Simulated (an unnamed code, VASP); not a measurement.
## LiTa3: VASP beside the unnamed code

Contents of INCAR:

```
PREC = Accurate
ENCUT = 600
EDIFF = 1E-7
ISMEAR = 0
SIGMA = 0.1
LREAL = F
LASPH = T
NELM = 60
ALGO = Fast
ISIF = 3
LWAVE = F
LCHARG = F
GGA = PE
IBRION = 2
NSW = 90
EDIFFG = -0.04
```

Contents of KPOINTS:

```
regular mesh
0
Gamma
  6 6 4
```

POSCAR

```
LiTa3
1.0
    5.6607432945      0.0000000000      0.0000000000
   -2.8303716473      4.9023474974      0.0000000000
    0.0000000000      0.0000000000      4.5436199030
Li Ta
2 6
Direct
    0.3333333333      0.6666666667      0.2500000000
    0.6666666667      0.3333333333      0.7500000000
    0.8330000000      0.6660000000      0.2500000000
    0.1670000000      0.8330000000      0.7500000000
    0.3340000000      0.1670000000      0.2500000000
    0.1670000000      0.3340000000      0.7500000000
    0.8330000000      0.1670000000      0.2500000000
    0.6660000000      0.8330000000      0.7500000000
```

Input for the unnamed code:

```yaml
crystal:
  lattice:
    - [5.6607432945, 0.0, 0.0]
    - [-2.8303716473, 4.9023474974, 0.0]
    - [0.0, 0.0, 4.543619903]
  atoms:
    - { symbol: Li, position: [0.3333333333, 0.6666666667, 0.25] }
    - { symbol: Li, position: [0.6666666667, 0.3333333333, 0.75] }
    - { symbol: Ta, position: [0.833, 0.666, 0.25] }
    - { symbol: Ta, position: [0.167, 0.833, 0.75] }
    - { symbol: Ta, position: [0.334, 0.167, 0.25] }
    - { symbol: Ta, position: [0.167, 0.334, 0.75] }
    - { symbol: Ta, position: [0.833, 0.167, 0.25] }
    - { symbol: Ta, position: [0.666, 0.833, 0.75] }
basis:
  ecutwfc: 420
kpoints:
  mp_grid: { grid: [6, 6, 4] }
hamiltonian:
  xc: pbe
scf:
  occupations: { method: gaussian, width: 0.1 }
  lower_state_search: "off"
output:
  forces: true
  stress: true
  eigenvalues: true
relax:
  adjacent_minimum: "off"
  f_tol: 0.04
  max_steps: 70
  cell: { stress_tol: 0.4 }
```

Alike in both runs: task relaxation of cell and atoms; functional PBE; k mesh 6 × 6 × 4; occupations gaussian, width 0.1 eV; no spin polarisation.

|  | VASP | unnamed code |
| --- | --- | --- |
| version | VASP 6.6.1 | unnamed code |
| potentials or method | VASP PAW PBE potentials, release 64 (Li_sv, Ta_pv) | scalar-relativistic, plane waves, PAW |
| plane-wave cutoff (eV) | 600 | 420 |
| valence electrons in the cell | 72 | 84 |

|  | VASP | unnamed code | unnamed code less VASP |
| --- | --- | --- | --- |
| gap on the k mesh at the Fermi level, each at its own relaxed structure (eV) | none | none | - |
| relaxed volume (Å³/atom) | 17.27 | 17.28 | +0.007 |
| relaxed length of the cell vector where the two differ most in proportion (Å) | 5.791 | 5.792 | +0.0009 |

A gap of «none» marks a metal or a gap that the smearing closes. VASP's potentials hold 72 valence electrons a cell and the unnamed code's 84, so a difference there can come from the potentials and not from the codes.

Neither program's run includes spin-orbit coupling. Noted on VASP's run: the cutoff is under 1.25 times that of the potentials, so the pressure is a little rough.

Cost of the runs:

- unnamed code: 58 s of wall time on 1 thread of an AMD EPYC 7R43 (Zen 3), started by `dft run input.yaml --threads 1 --pin off --max-ram 2560MiB --backend cpu --events-out ev --progress --plain --runs-dir out`.

Each time is that of a single run on a shared host, so it is rough. The unnamed code's time covers its whole relaxation, of 6 steps. The unnamed code was a development build. These times show the scale of the cost.
